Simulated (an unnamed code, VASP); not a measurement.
Given: the input of a run of VASP 6.6.1 on RbCl.

The input INCAR:

```
  PREC = Accurate
  ENCUT = 500
  EDIFF = 1E-6
  ISMEAR = -1
  SIGMA = 0.05
  LREAL = F
  LASPH = T
  NELM = 120
  ALGO = Normal
  ISIF = 2
  LWAVE = F
  LCHARG = F
  NBANDS = 15
  GGA_COMPAT = F
```

File KPOINTS:

```
Automatic mesh
0
Gamma
  7 7 7
```

POSCAR

```
RbCl
1.0
    0.0000000000      3.2297513325      3.2297513325
    3.2297513325      0.0000000000      3.2297513325
    3.2297513325      3.2297513325      0.0000000000
Rb Cl
1 1
Direct
    0.0000000000      0.0000000000      0.0000000000
    0.5000000000      0.5000000000      0.5000000000
```

Potentials or basis: VASP PAW LDA potentials, release 64 (Rb_sv, Cl).

Launch:

```console
$ cat potpaw_LDA.64/Rb_sv/POTCAR potpaw_LDA.64/Cl/POTCAR > POTCAR
$ mpirun -np 1 vasp_std > vasp.out
```

Problem. Translate it to the unnamed code. Potentials there: all-electron LAPW, scalar-relativistic.

Solution. As run (the cutoff follows the program's own potentials):

File input.yaml:

```yaml
crystal:
  lattice:
    - [0.0, 3.2297513325, 3.2297513325]
    - [3.2297513325, 0.0, 3.2297513325]
    - [3.2297513325, 3.2297513325, 0.0]
  atoms:
    - { symbol: Rb, position: [0.0, 0.0, 0.0] }
    - { symbol: Cl, position: [0.5, 0.5, 0.5] }
kpoints:
  mp_grid: { grid: [7, 7, 7] }
scf:
  occupations: { method: fermi_dirac, width: 0.05 }
hamiltonian:
  xc: lda
  pseudopotentials: { kind: all_electron, lapw: { basis_error: 0.001 } }
output:
  forces: true
  stress: true
  eigenvalues: true
```

Potentials or basis: all-electron LAPW, scalar-relativistic.

The run is started by

```bash
$ dft run input.yaml --threads 1 --pin off --max-ram 3072MiB --backend cpu --events-out ev --progress --plain --runs-dir out
```

Both were run:

|  | VASP | unnamed code | unnamed code less VASP |
| --- | --- | --- | --- |
| gap on the k mesh at the Fermi level (eV) | 4.73 | 4.72 | -0.006 |
| least direct gap on the mesh (eV) | 4.73 | 4.72 | -0.006 |
| pressure (GPa) | -0.7 | -0.8 | -0.02 |

LDA's correlation is that of Perdew and Zunger in VASP and of Perdew and Wang (1992) in the unnamed code. The unnamed code ran all-electron here, and VASP with PAW potentials.

Cost of the runs:

|  | VASP | unnamed code |
| --- | --- | --- |
| wall time | not given | 2.3 s |
| run on | 1 core | 1 thread |
| processor | Intel Xeon 6975P-C (Granite Rapids) | Intel Xeon Platinum 8488C (Sapphire Rapids) |
| launch command | `mpirun -np 1 vasp_std > vasp.out` | `dft run input.yaml --threads 1 --pin off --max-ram 3072MiB --backend cpu --events-out ev --progress --plain --runs-dir out` |

Each run was timed once on a shared host, so it is rough. A time includes anything else that the run computed. The unnamed code was a development build. These times show the scale of the cost.
